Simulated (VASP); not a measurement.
# CdTe (Imm2) in VASP: further runs, part 2 of 3

VASP 6.6.1.

### 3 Single point, PBEsol (strain +0.0300 x Voigt [0, 0, 0, 1, 0, 0])

INCAR reads:

```
ALGO = Normal
EDIFF = 1E-6
ENCUT = 500
GGA = PS
GGA_COMPAT = F
ISIF = 2
ISMEAR = 0
LASPH = T
LCHARG = F
LREAL = F
LWAVE = F
NBANDS = 16
NELM = 120
PREC = Accurate
SIGMA = 0.05
```

KPOINTS reads:

```
k-points
0
Gamma
  8 8 8
```

POSCAR reads:

```
CdTe
1.0
    0.0000000000      3.2933415999      3.2933415999
    3.2446715270      0.0486700729      3.2446715270
    3.2446715270      3.2446715270      0.0486700729
Cd Te
1 1
Direct
    0.0000000000      0.0000000000      0.0000000000
    0.7500000000      0.7500000000      0.7500000000
```

Potentials or basis: VASP PAW PBE potentials, release 64 (Cd, Te).

On the command line:

```sh
> cat potpaw_PBE.64/Cd/POTCAR potpaw_PBE.64/Te/POTCAR > POTCAR
> mpirun -np 1 vasp_std > vasp.out
```

OUTCAR:

```text
EDIFF = 1E-6
   ENCUT = 500
   GGA = PS
   ISIF = 2
   ISMEAR = 0
   LASPH = T
   LREAL = F
   NELM = 120
   PREC = Accurate

 ion  position               nearest neighbor table
   1  0.000  0.000  0.000-   2 2.78   2 2.78   2 2.84   2 2.84
   2  0.750  0.750  0.750-   1 2.78   1 2.78   1 2.84   1 2.84

  LATTYP: Found a body centered orthorhombic cell.
 ALAT       =     4.5198286018
 B/A-ratio  =     1.0304568528
 C/A-ratio  =     1.4357498095

  Lattice vectors:

 A1 = (  -3.2446715270,   3.2446715270,   0.0486700729)
 A2 = (  -3.2446715270,  -3.2446715270,  -0.0486700729)
 A3 = (   3.2446715270,   0.0486700729,   3.2446715270)

Analysis of symmetry for initial positions (statically):
=====================================================================
 Subroutine PRICEL returns:
 Original cell was already a primitive cell.

 Routine SETGRP: Setting up the symmetry group for a
 body centered orthorhombic supercell.

 Subroutine GETGRP returns: Found  4 space group operations
 (whereof  4 operations were pure point group operations)
 out of a pool of  8 trial point group operations.

The static configuration has the point symmetry C_2v.

Analysis of symmetry for dynamics (positions and initial velocities):
=====================================================================
 Subroutine PRICEL returns:
 Original cell was already a primitive cell.

 Routine SETGRP: Setting up the symmetry group for a
 body centered orthorhombic supercell.

 Subroutine GETGRP returns: Found  4 space group operations
 (whereof  4 operations were pure point group operations)
 out of a pool of  8 trial point group operations.

The dynamic configuration has the point symmetry C_2v.

 Subroutine INISYM returns: Found  4 space group operations
 (whereof  4 operations are pure point group operations),
 and found     1 'primitive' translations

----------------------------------------------------------------------------------------

                                     Primitive cell

  volume of cell :      68.3037

  direct lattice vectors                    reciprocal lattice vectors
     0.000000000  3.293341600  3.293341600    -0.154098803  0.151821481  0.151821481
     3.244671527  0.048670073  3.244671527     0.154098803 -0.156445486  0.156445486
     3.244671527  3.244671527  0.048670073     0.154098803  0.156445486 -0.156445486

  length of vectors
     4.657488356  4.588916584  4.588916584     0.264283873  0.269623481  0.269623481

  position of ions in fractional coordinates (direct lattice)
     0.000000000  0.000000000  0.000000000
     0.750000000  0.750000000  0.750000000

  ion indices of the primitive-cell ions
   primitive index   ion index
                 1           1
                 2           2

----------------------------------------------------------------------------------------

 KPOINTS: k-points

Automatic generation of k-mesh.
 Grid dimensions read from file:
 generate k-points for:    8    8    8

 Generating k-lattice:

  Cartesian coordinates                     Fractional coordinates (reciprocal lattice)
    -0.019262350  0.018977685  0.018977685     0.125000000  0.000000000  0.000000000
     0.019262350 -0.019555686  0.019555686     0.000000000  0.125000000  0.000000000
     0.019262350  0.019555686 -0.019555686     0.000000000  0.000000000  0.125000000

  Length of vectors
     0.033035484  0.033702935  0.033702935

  Shift w.r.t. Gamma in fractional coordinates (k-lattice)
     0.000000000  0.000000000  0.000000000

 Subroutine IBZKPT returns following result:
 ===========================================

 Found     95 irreducible k-points:

 Following reciprocal coordinates:
            Coordinates               Weight
  0.000000  0.000000  0.000000      1.000000
  0.125000  0.000000 -0.000000      4.000000
  0.250000  0.000000 -0.000000      4.000000
  0.375000  0.000000 -0.000000      4.000000
  0.500000  0.000000 -0.000000      2.000000
  0.000000  0.125000 -0.000000      4.000000
[... 16 lines left out ...]
  0.125000  0.375000 -0.000000      8.000000
  0.250000  0.375000 -0.000000      8.000000
 [... further k-points ...]
   k-points           NKPTS =     95   k-points in BZ     NKDIM =     95   number of bands    NBANDS=     16
   number of dos      NEDOS =    301   number of ions     NIONS =      2
   total plane-waves  NPLWV =  46656
   dimension x,y,z NGX =    36 NGY =   36 NGZ =   36
   dimension x,y,z NGXF=    72 NGYF=   72 NGZF=   72
   ions per type =               1   1
   NGX,Y,Z   is equivalent  to a cutoff of  12.85, 13.04, 13.04 a.u.
   NGXF,Y,Z  is equivalent  to a cutoff of  25.70, 26.08, 26.08 a.u.
 SYSTEM =  unknown system
   PREC   = accura    normal or accurate (medium, high low for compatibility)
   ISTART =      0    job   : 0-new  1-cont  2-samecut
   ICHARG =      2    charge: 1-file 2-atom 10-const
   ISPIN  =      1    spin polarized calculation?
   LNONCOLLINEAR =      F non collinear calculations
   LSORBIT =      F    spin-orbit coupling
   LASPH  =      T    aspherical Exc in radial PAW
   ENCUT  =  500.0 eV  36.75 Ry    6.06 a.u.   8.49  8.37  8.37*2*pi/ulx,y,z
   NELM   =    120;   NELMIN=  2; NELMDL= -5     # of ELM steps
   EDIFF  = 0.1E-05   stopping-criterion for ELM
   LREAL  =      F    real-space projection
   EDIFFG = 0.1E-04   stopping-criterion for IOM
   NSW    =      0    number of steps for IOM
   IBRION =     -1    ionic relax: 0-MD 1-quasi-New 2-CG
   NFREE  =      0    steps in history (QN), initial steepest desc. (CG)
   ISIF   =      2    stress and relaxation
   ISYM   =      2    0-nonsym 1-usesym 2-fastsym
   POTIM  = 0.5000    time-step for ionic-motion
   TEBEG  =    0.0;   TEEND  =   0.0 temperature during run
   PSTRESS=    0.0 pullay stress
   NELECT =      18.0000    total number of electrons
   NUPDOWN=      -1.0000    fix difference up-down
   EMIN   =  10.00;   EMAX   =-10.00  energy-range for DOS
   EFERMI =   0.00;   METHOD = LEGACY
   ISMEAR =     0;   SIGMA  =   0.05  broadening in eV -4-tet -1-fermi 0-gaus
   EFERMI_NEDOS =   21; number of points for ismear=-14 and -15
   IALGO  =     38    algorithm
   IMIX   =      4    mixing-type and parameters
     AMIX     =   0.40;   BMIX     =  1.00
     AMIX_MAG =   1.60;   BMIX_MAG =  1.00
  volume/ion in A,a.u.               =      34.15       230.47
  Fermi-wavevector in a.u.,A,eV,Ry     =   1.049585  1.983428 14.988560  1.101628
  Thomas-Fermi vector in A             =   2.184553
   LORBIT       =      0    0 simple, 1 ext, 2 COOP (PROOUT), +10 PAW based schemes
   GGA     = PS    functional components
   LHFCALC =     F    Hartree Fock is set to
   AEXX    =    0.0000 exact exchange contribution
   IVDW    =     0    specifies the selected vdW correction
   LEPSILON=     F    determine dielectric tensor
   LRPA    =     F    only Hartree local field effects (RPA)
 non-spin polarized calculation
 Gauss-broadening in eV      SIGMA  =   0.05
  energy-cutoff  :      500.00
  volume of cell :       68.30
 maximum number of plane-waves:      1752
 NGX is ok and might be reduce to    36
   NGX = 17   NGY = 17   NGZ = 17

 number of electron      17.9999998 magnetization

 Free energy of the ion-electron system (eV)
  ---------------------------------------------------
  ext. energy  EPLUGINS =         0.00000000
  ---------------------------------------------------
  free energy    TOTEN  =        -5.48214239 eV

  energy without entropy =       -5.48214239  energy(sigma->0) =       -5.48214239

 E-fermi :   2.4517     XC(G=0):  -8.7650

 val. band max:        2.2265624797   @ k =   0.0000   0.0000   0.0000
 cond. band min:       2.8338474489   @ k =   0.0000   0.0000   0.0000
 fundamental gap:      0.6072849692
 Fermi energy:         2.4517204000

 k-point     1 :       0.0000    0.0000    0.0000
  band No.  band energies     occupation
      1      -9.0160      2.00000
      2      -6.0804      2.00000
      3      -6.0661      2.00000
      4      -6.0528      2.00000
      5      -5.8040      2.00000
      6      -5.8035      2.00000
[... 8 lines left out ...]
     15      11.5184      0.00000
     16      11.5244      0.00000
[... 419 lines left out ...]
 k-point    24 :       0.2500    0.3750   -0.0000
  band No.  band energies     occupation
      1      -8.6304      2.00000
      2      -5.9661      2.00000
      3      -5.9576      2.00000
      4      -5.8743      2.00000
      5      -5.7847      2.00000
      6      -5.6277      2.00000
[... 8 lines left out ...]
     15      12.4477      0.00000
     16      12.9290      0.00000

 [... further k-points ...]
[... 5 lines left out ...]
  --------------------------------------------------------------------------------------
  -------------------------------------------------------------------------------------
  Total        0.0915380      0.0965521      0.0965521     -0.0000000     -0.4864397      0.0000000
  in kB        2.1471746      2.2647903      2.2647903     -0.0000000    -11.4102491      0.0000000
  external PRESSURE =       2.2255850 kB  Pullay stress =       0.0000000 kB

 VOLUME and BASIS-vectors are now :
 -----------------------------------------------------------------------------
  energy-cutoff  :      500.00
  volume of cell :       68.30
      direct lattice vectors                 reciprocal lattice vectors
     0.000000000  3.293341600  3.293341600    -0.154098803  0.151821481  0.151821481
     3.244671527  0.048670073  3.244671527     0.154098803 -0.156445486  0.156445486
     3.244671527  3.244671527  0.048670073     0.154098803  0.156445486 -0.156445486

 POSITION                                       TOTAL-FORCE (eV/Angst)
 -----------------------------------------------------------------------------------
      0.00000      0.00000      0.00000        -0.177325      0.000000      0.000000
      4.86701      4.94001      4.94001         0.177325     -0.000000     -0.000000
 -----------------------------------------------------------------------------------
    total drift:                               -0.000013     -0.000000     -0.000000

  FREE ENERGIE OF THE ION-ELECTRON SYSTEM (eV)
  ---------------------------------------------------
  free  energy   TOTEN  =        -5.4821423886 eV

  energy  without entropy=       -5.4821423886  energy(sigma->0) =       -5.48214239
```

OSZICAR:

```text
N       E                     dE             d eps       ncg     rms          rms(c)
DAV:   1     0.986564730906E+02    0.98656E+02   -0.81645E+03  3056   0.946E+02
DAV:   2    -0.225773967211E+01   -0.10091E+03   -0.96020E+02  3720   0.233E+02
DAV:   3    -0.570676762255E+01   -0.34490E+01   -0.34443E+01  3688   0.452E+01
DAV:   4    -0.573815333133E+01   -0.31386E-01   -0.31384E-01  4696   0.376E+00
DAV:   5    -0.573824422278E+01   -0.90891E-04   -0.90891E-04  3848   0.176E-01    0.543E+00
DAV:   6    -0.550083651571E+01    0.23741E+00   -0.43557E-01  3688   0.829E+00    0.452E+00
DAV:   7    -0.548301737704E+01    0.17819E-01   -0.10023E-01  3824   0.209E+00    0.183E+00
DAV:   8    -0.548211951183E+01    0.89787E-03   -0.99716E-03  3320   0.114E+00    0.476E-01
DAV:   9    -0.548209362493E+01    0.25887E-04   -0.75868E-04  3688   0.297E-01    0.110E-01
DAV:  10    -0.548212142787E+01   -0.27803E-04   -0.10454E-04  3760   0.954E-02    0.537E-02
DAV:  11    -0.548214433520E+01   -0.22907E-04   -0.45483E-05  3544   0.399E-02    0.371E-02
DAV:  12    -0.548214253436E+01    0.18008E-05   -0.35914E-06  3624   0.131E-02    0.195E-02
DAV:  13    -0.548214238863E+01    0.14573E-06   -0.48884E-07  2728   0.346E-03
   1 F= -.54821424E+01 E0= -.54821424E+01  d E =-.859634E-13
```

Wall time 2 min (1 thread of AMD EPYC 9R45 (Zen 5), shared host); peak memory 0.23 GiB.

Results:

| Property | Result |
| --- | --- |
| Free energy | -5.4821 eV |
| Pressure | 0.2 GPa |
| Largest force | 0.177 eV/Å |
| Band gap on the k mesh | 0.61 eV |

Forces on the atoms (eV/Å):
```
Cd  -0.177  0.000  0.000
Te   0.177  0.000  0.000
```

Caveat: the cell differs from its parent crystal (strain +0.0300 x Voigt [0, 0, 0, 1, 0, 0]); the PAW data sets were made with another functional, which shifts forces and pressure a little; spin-orbit coupling is left out, which moves the levels of the heavy elements.

### 4 Single point, PBEsol (strain -0.0200 x Voigt [0, 0, 0, 1, 0, 0])

INCAR reads:

```
SYSTEM = CdTe
  ALGO = Normal
  EDIFF = 1E-6
  ENCUT = 500
  GGA = PS
  GGA_COMPAT = .False.
  ISIF = 2
  ISMEAR = 0
  LASPH = .True.
  LCHARG = .False.
  LREAL = .False.
  LWAVE = .False.
  NBANDS = 16
  NELM = 120
  PREC = Accurate
  SIGMA = 0.05
```

KPOINTS reads:

```
k-points
0
Gamma
  8 8 8
  0 0 0
```

POSCAR reads:

```
CdTe
1.0
    0.0000000000      3.2122248117      3.2122248117
    3.2446715270     -0.0324467153      3.2446715270
    3.2446715270      3.2446715270     -0.0324467153
Cd Te
1 1
Direct
    0.0000000000      0.0000000000      0.0000000000
    0.7500000000      0.7500000000      0.7500000000
```

On the command line:

```sh
> cat potpaw_PBE.64/Cd/POTCAR potpaw_PBE.64/Te/POTCAR > POTCAR
> mpirun -np 1 vasp_std > vasp.out
```

Wall time 2.1 min (1 thread of AMD EPYC 9R45 (Zen 5), shared host); peak memory 0.23 GiB.

It converged, with:

| Property | Result |
| --- | --- |
| Free energy | -5.4862 eV |
| Pressure | 0.2 GPa |
| Largest force | 0.118 eV/Å |
| Band gap on the k mesh | 0.62 eV |

Forces on the atoms (eV/Å):
```
Cd   0.118  0.000  0.000
Te  -0.118  0.000  0.000
```

Stress tensor (GPa, compression positive):
```
0.19 0.00 0.00
0.00 0.19 0.76
0.00 0.76 0.19
```

Levels at points of the mesh, in eV from the valence-band top:
```tsv
k point	band 7	band 8	band 9	band 10	band 11	band 12
(0.00, 0.00, 0.00)	-0.06	-0.04	0.00	0.62	4.41	4.52
(0.50, 0.00, 0.00)	-4.49	-0.85	-0.84	1.65	5.01	5.12
(0.00, 0.50, 0.00)	-4.48	-0.78	-0.77	1.74	5.08	5.19
(0.50, 0.50, 0.00)	-4.36	-1.90	-1.90	2.47	2.57	8.60
(0.00, 0.50, 0.50)	-4.36	-1.98	-1.83	2.41	2.63	8.67
```

Caveat: the cell differs from its parent crystal (strain -0.0200 x Voigt [0, 0, 0, 1, 0, 0]); the PAW data sets were made with another functional, which shifts forces and pressure a little; spin-orbit coupling is left out, which moves the levels of the heavy elements.

(Part 2 of 3 ends here.)
